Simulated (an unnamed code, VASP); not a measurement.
## BaF2: VASP beside the unnamed code

```
Ba F
1.0
     0.00000    3.03677    3.03677
     3.03677    0.00000    3.03677
     3.03677    3.03677    0.00000
Ba F
1 2
Direct
  0.00000 0.00000 0.00000
  0.25000 0.25000 0.25000
  0.75000 0.75000 0.75000
```

Change from the starting cell: volume scaled by 0.94, PAW files.

Alike in both runs: task electric field gradients; functional LDA; k mesh 8 × 8 × 8; occupations fermi-dirac, width 0.01 eV; no spin polarisation.

|  | VASP | unnamed code |
| --- | --- | --- |
| version | VASP 6.6.1 | unnamed code |
| potentials or method | VASP PAW LDA potentials, release 64 (Ba_sv, F_h) | PAW with the unnamed code's default frozen-core files, scalar-relativistic |
| plane-wave cutoff (eV) | 1010 | 420 |
| valence electrons in the cell | 24 | 24 |

|  | VASP | unnamed code | unnamed code less VASP |
| --- | --- | --- | --- |
| gap on the k mesh at the Fermi level (eV) | 6.64 | 6.71 | +0.070 |

LDA's correlation is that of Perdew and Zunger in VASP and of Perdew and Wang (1992) in the unnamed code.

Spin-orbit coupling is off throughout.

Cost of the runs:

|  | VASP | unnamed code |
| --- | --- | --- |
| wall time | not given | 3.6 s |
| run on | 1 core | 1 thread |
| processor | AMD EPYC 7R43 (Zen 3) | Arm Neoverse V1 |
| launch command | `mpirun -np 1 vasp_std > vasp.out` | `dft run input.yaml --threads 1 --pin off --max-ram 4096MiB --backend cpu --events-out ev --progress --plain --runs-dir out` |

Each time is that of a single run on a shared host, so it is rough. A run may also have computed things that aren't shown. The unnamed code was a development build.
